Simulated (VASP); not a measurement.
A run of VASP 6.6.1 is set up as follows.

File INCAR:

```
SYSTEM = Si
PREC = Accurate ; ENCUT = 500
EDIFF = 1E-8 ; ISMEAR = 0
SIGMA = 0.01 ; LREAL = .False.
LASPH = .True. ; NELM = 120
ALGO = Normal ; ISIF = 2
LWAVE = .False. ; LCHARG = .True.
GGA = PE ; NBANDS = 11
IBRION = 8 ; NSW = 1
LEPSILON = .True. ; GGA_COMPAT = .False.
```

KPOINTS

```
Automatic mesh
0
Gamma
  8 8 8
  0 0 0
```

POSCAR

```
Si
1.0
    0.0000000000      2.7350468813      2.7350468813
    2.7350468813      0.0000000000      2.7350468813
    2.7350468813      2.7350468813      0.0000000000
Si
2
Direct
    0.7500000000      0.7500000000      0.7500000000
    0.5000000000      0.5000000000      0.5000000000
```

Potentials or basis: VASP PAW PBE potentials, release 64 (Si).

The run is started by

```bash
$ cat potpaw_PBE.64/Si/POTCAR > POTCAR
$ mpirun -np 1 vasp_std > vasp.out
```

Q: What does it give for the electronic dielectric tensor (diagonal)?

A: 14.15.

Q: Estimate the Born charges (mean of the diagonal).

A: Si +0.00 e.

Q: What does it give for the highest phonon frequency at Γ?

A: 503 cm⁻¹.

Born effective charge tensors (e):
atom 1, Si
```
0.00 0.00 0.00
0.00 0.00 0.00
0.00 0.00 0.00
```
atom 2, Si
```
0.00 0.00 0.00
0.00 0.00 0.00
0.00 0.00 0.00
```

Run time: the PBE phonon run behind this took 2.3 min of wall time on one MPI rank of Intel Xeon (Emerald Rapids). The host was shared with other jobs.
